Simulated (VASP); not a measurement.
# Tm3F (Fm-3m) in VASP: notebook, part 2 of 3

VASP 6.6.1. Earlier steps stand in the parts before.

**4. Relaxation of cell and atoms, PBE**

INCAR

```
PREC = Accurate
ENCUT = 600
EDIFF = 1E-7
ISMEAR = 0
SIGMA = 0.1
LREAL = F
LASPH = T
NELM = 200
ALGO = Normal
ISIF = 3
LWAVE = F
LCHARG = F
GGA = PE
IBRION = 2
NSW = 90
EDIFFG = -0.04
GGA_COMPAT = F
NELMIN = 4
LMAXMIX = 6
```

KPOINTS

```
regular mesh
0
Gamma
  4 4 4
```

POSCAR

```
Tm3F
1.0
    0.0000000000      3.4885238000      3.4885238000
    3.4885238000      0.0000000000      3.4885238000
    3.4885238000      3.4885238000      0.0000000000
Tm F
3 1
Direct
    0.2500000000      0.2500000000      0.2500000000
    0.7500000000      0.7500000000      0.7500000000
    0.0000000000      0.0000000000      0.0000000000
    0.5000000000      0.5000000000      0.5000000000
```

Potentials or basis: VASP PAW PBE potentials, release 64 (Tm_3, F), 4f in core.

The run is started by

```console
$ cat potpaw_PBE.64/Tm_3/POTCAR potpaw_PBE.64/F/POTCAR > POTCAR
$ mpirun -np 1 vasp_std > vasp.out
```

OUTCAR:

```text
PREC = Accurate
   ENCUT = 600
   EDIFF = 1E-7
   ISMEAR = 0
   LREAL = F
   LASPH = T
   NELM = 200
   ISIF = 3
   GGA = PE
   IBRION = 2
   NSW = 90
   EDIFFG = -0.04
   NELMIN = 4

 ion  position               nearest neighbor table
   1  0.250  0.250  0.250-   3 3.02   3 3.02   3 3.02   3 3.02   2 3.49   2 3.49   2 3.49   2 3.49
                             2 3.49   2 3.49
   2  0.750  0.750  0.750-   3 3.02   3 3.02   3 3.02   3 3.02   1 3.49   1 3.49   1 3.49   1 3.49
                             1 3.49   1 3.49
   3  0.000  0.000  0.000-   2 3.02   2 3.02   2 3.02   1 3.02   2 3.02   1 3.02   1 3.02   1 3.02

   4  0.500  0.500  0.500-

  LATTYP: Found a face centered cubic cell.
 ALAT       =     6.9770476000

  Lattice vectors:

 A1 = (   0.0000000000,   3.4885238000,   3.4885238000)
 A2 = (   3.4885238000,   0.0000000000,   3.4885238000)
 A3 = (   3.4885238000,   3.4885238000,   0.0000000000)

Analysis of symmetry for initial positions (statically):
=====================================================================
 Subroutine PRICEL returns:
 Original cell was already a primitive cell.

 Routine SETGRP: Setting up the symmetry group for a
 face centered cubic supercell.

 Subroutine GETGRP returns: Found 48 space group operations
 (whereof 48 operations were pure point group operations)
 out of a pool of 48 trial point group operations.

The static configuration has the point symmetry O_h .

Analysis of symmetry for dynamics (positions and initial velocities):
=====================================================================
 Subroutine PRICEL returns:
 Original cell was already a primitive cell.

 Routine SETGRP: Setting up the symmetry group for a
 face centered cubic supercell.

 Subroutine GETGRP returns: Found 48 space group operations
 (whereof 48 operations were pure point group operations)
 out of a pool of 48 trial point group operations.

The dynamic configuration has the point symmetry O_h .

 Subroutine INISYM returns: Found 48 space group operations
 (whereof 48 operations are pure point group operations),
 and found     1 'primitive' translations

[... 85 lines left out ...]
   IBRION =      2    ionic relax: 0-MD 1-quasi-New 2-CG
   NFREE  =      1    steps in history (QN), initial steepest desc. (CG)
   ISIF   =      3    stress and relaxation
   ISYM   =      2    0-nonsym 1-usesym 2-fastsym
   POTIM  = 0.5000    time-step for ionic-motion
   TEBEG  =    0.0;   TEEND  =   0.0 temperature during run
   PSTRESS=    0.0 pullay stress
   NELECT =      34.0000    total number of electrons
   NUPDOWN=      -1.0000    fix difference up-down
   EMIN   =  10.00;   EMAX   =-10.00  energy-range for DOS
   EFERMI =   0.00;   METHOD = LEGACY
   ISMEAR =     0;   SIGMA  =   0.10  broadening in eV -4-tet -1-fermi 0-gaus
   EFERMI_NEDOS =   21; number of points for ismear=-14 and -15
   IALGO  =     38    algorithm
   IMIX   =      4    mixing-type and parameters
     AMIX     =   0.40;   BMIX     =  1.00
     AMIX_MAG =   1.60;   BMIX_MAG =  1.00
  volume/ion in A,a.u.               =      21.23       143.25
  Fermi-wavevector in a.u.,A,eV,Ry     =   1.206654  2.280246 19.810274  1.456014
  Thomas-Fermi vector in A             =   2.342315
   LORBIT       =      0    0 simple, 1 ext, 2 COOP (PROOUT), +10 PAW based schemes
   GGA     = PE    functional components
   LHFCALC =     F    Hartree Fock is set to
   AEXX    =    0.0000 exact exchange contribution
   IVDW    =     0    specifies the selected vdW correction
   LEPSILON=     F    determine dielectric tensor
   LRPA    =     F    only Hartree local field effects (RPA)
 conjugate gradient relaxation of ions
 non-spin polarized calculation
 Gauss-broadening in eV      SIGMA  =   0.10
  energy-cutoff  :      600.00
  volume of cell :       84.91
 maximum number of plane-waves:      2874
   NGX = 19   NGY = 19   NGZ = 19

--------------------------------------- Ionic step        1  -------------------------------------------

 number of electron      34.0000008 magnetization

 Free energy of the ion-electron system (eV)
  ---------------------------------------------------
  ext. energy  EPLUGINS =         0.00000000
  ---------------------------------------------------
  free energy    TOTEN  =       -14.93810371 eV

  energy without entropy =      -14.89614205  energy(sigma->0) =      -14.91712288

 E-fermi :   3.6296     XC(G=0): -10.5552

 val. band max:        3.5634732805   @ k =   0.5000   0.0000   0.0000
 cond. band min:       3.6450085129   @ k =   0.2500   0.0000   0.0000
 fundamental gap:      0.0815352324
 Fermi energy:         3.6295705482

 k-point     1 :       0.0000    0.0000    0.0000
  band No.  band energies     occupation
      1     -21.8595      2.00000
      2     -21.8595      2.00000
      3     -21.8595      2.00000
      4     -21.7540      2.00000
      5     -21.7540      2.00000
      6     -21.7540      2.00000
[... 256 lines left out ...]
--------------------------------------- Ionic step        3  -------------------------------------------

 number of electron      34.0000017 magnetization

 Free energy of the ion-electron system (eV)
  ---------------------------------------------------
  ext. energy  EPLUGINS =         0.00000000
  ---------------------------------------------------
  free energy    TOTEN  =       -15.57933167 eV

  energy without entropy =      -15.52017510  energy(sigma->0) =      -15.54975339

 E-fermi :   2.4867     XC(G=0):  -9.5893

 val. band max:        2.4819343412   @ k =   0.5000   0.2500   0.0000
 cond. band min:       2.5005448005   @ k =   0.5000   0.2500   0.0000
 fundamental gap:      0.0186104593
 Fermi energy:         2.4866758681

 k-point     1 :       0.0000    0.0000    0.0000
  band No.  band energies     occupation
      1     -23.4530      2.00000
      2     -23.4530      2.00000
      3     -23.4530      2.00000
      4     -23.4315      2.00000
      5     -23.4315      2.00000
      6     -23.4315      2.00000
[... 212 lines left out ...]
  FREE ENERGIE OF THE ION-ELECTRON SYSTEM (eV)
  ---------------------------------------------------
  free  energy   TOTEN  =       -15.5793316723 eV

  energy  without entropy=      -15.5201751039  energy(sigma->0) =      -15.54975339

 reached required accuracy - stopping structural energy minimisation
```

Wall time 52 s (1 thread of Intel Xeon 6975P-C (Granite Rapids), shared host); peak memory 0.24 GiB.

What came out:

| Quantity | Value |
| --- | --- |
| Free energy | -15.5793 eV |
| Relaxed volume | 26.52 Å³/atom |
| Relaxed cell | a = 5.313 Å, b = 5.313 Å, c = 5.313 Å, α = 60.00°, β = 60.00°, γ = 60.00° |
| Space group after relaxing (to 0.1 Å) | Fm-3m (No. 225) |
| Energy gained by relaxing | 160.3 meV/atom |
| Ionic steps | 3 |
| Pressure after relaxing | 0.0 GPa |
| Band gap on the k mesh | zero (bands 17 and 18 overlap by 0.84 eV) |

Step by step:
| step | energy change (eV) | largest force (eV/Å) | pressure (GPa) | volume (Å³) |
| --- | --- | --- | --- | --- |
| 1 | 0.0000 | 0.0000 | 11.46 | 84.91 |
| 2 | -0.6402 | 0.0000 | 0.34 | 104.97 |
| 3 | -0.6412 | 0.0000 | -0.04 | 106.06 |

Final structure:
```
Tm F
1.0
     0.00000    3.75701    3.75701
     3.75701    0.00000    3.75701
     3.75701    3.75701    0.00000
Tm F
3 1
Direct
  0.25000 0.25000 0.25000
  0.75000 0.75000 0.75000
  0.00000 0.00000 0.00000
  0.50000 0.50000 0.50000
```

Caveat: the k points lie up to 0.36 Å⁻¹ apart in the final cell, too coarse for converged energies and pressures of a metal; the volume moved by over 15 % at a fixed basis, so the end points are rough; spin-orbit coupling is left out, which moves the levels of the heavy elements; the 4f electrons are frozen in the core, so they carry no moment and show no levels; the run has no spin polarisation. With open d or f shells a metallic result of PBE can be an artefact of self-interaction; +U or a hybrid may open a gap.

[end of part 2 of 3]

The gap in the log of VASP goes by the Fermi energy; the results here count the filled bands.